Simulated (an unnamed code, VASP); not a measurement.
## Two plane-wave programs on TiC

POSCAR

```
TiC
1.0
    0.0000000000      2.1640000000      2.0990800000
    2.1640000000      0.0000000000      2.0990800000
    2.1640000000      2.1640000000      0.0000000000
Ti C
1 1
Direct
    0.0000000000      0.0000000000      0.0000000000
    0.5000000000      0.5000000000      0.5000000000
```

File INCAR.step1:

```
SYSTEM = TiC
PREC = Accurate ; ENCUT = 520
ISMEAR = 0 ; SIGMA = 0.15
LREAL = .FALSE. ; LASPH = .TRUE.
NELM = 60 ; NBANDS = 15
GGA = PE ; ALGO = Normal
EDIFF = 1E-4 ; LWAVE = .TRUE.
LCHARG = .FALSE.
```

INCAR.step2

```
SYSTEM = TiC
PREC = Accurate ; ENCUT = 520
EDIFF = 1E-6 ; ISMEAR = 0
SIGMA = 0.15 ; LREAL = .FALSE.
LASPH = .TRUE. ; NELM = 60
ALGO = Normal ; ISIF = 2
LWAVE = .FALSE. ; LCHARG = .FALSE.
METAGGA = R2SCAN ; LMIXTAU = .TRUE.
NBANDS = 15 ; ISTART = 1
```

The input KPOINTS:

```
regular mesh
0
G
  18 18 18
  0 0 0
```

Input for the unnamed code:

```yaml
crystal:
  lattice:
    - [0.0, 2.164, 2.09908]
    - [2.164, 0.0, 2.09908]
    - [2.164, 2.164, 0.0]
  atoms:
    - { symbol: Ti, position: [0.0, 0.0, 0.0] }
    - { symbol: C, position: [0.5, 0.5, 0.5] }
basis:
  ecutwfc: 500
kpoints:
  mp_grid: { grid: [18, 18, 18] }
hamiltonian:
  xc: r2scan
scf:
  occupations: { method: gaussian, width: 0.15 }
output:
  forces: true
  stress: true
  eigenvalues: true
  write_density: true
  write_potential: true
  elf: true
  volumetric_format: npy
```

Change from the starting cell: strain +0.000 along x and y, -0.030 along z, atoms carried along.

Alike in both runs: task single point; functional r2SCAN; k mesh 18 × 18 × 18; occupations gaussian, width 0.15 eV; no spin polarisation.

|  | VASP | unnamed code |
| --- | --- | --- |
| version | VASP 6.6.1 | unnamed code |
| potentials or method | VASP PAW PBE potentials, release 64 (Ti_sv, C) | scalar-relativistic, plane waves, PAW |
| plane-wave cutoff (eV) | 520 | 500 |
| valence electrons in the cell | 16 | 16 |

```csv
,VASP,unnamed code,unnamed code less VASP
gap on the k mesh at the Fermi level (eV),none,none,-
pressure (GPa),9.9,8.9,-1.00
"traceless stress, the component that is largest in VASP (GPa)",9.90,9.79,-0.106
```

VASP's potentials were made for PBE, not for r2SCAN. A gap of «none» marks a metal or a gap that the smearing closes. The functional is the same, so the differences come from potentials, cutoffs and numerics.

Cost of the runs:

- unnamed code: 14 s of wall time on 1 thread of an Intel Xeon at 2.7 GHz, started by `dft run input.yaml --threads 1 --pin off --max-ram 2560MiB --backend cpu --events-out ev --progress --plain --runs-dir out`.

Each time is that of a single run on a shared host, so it is rough. A run may also have computed things that aren't shown. The unnamed code was a development build. These times show the scale of the cost.
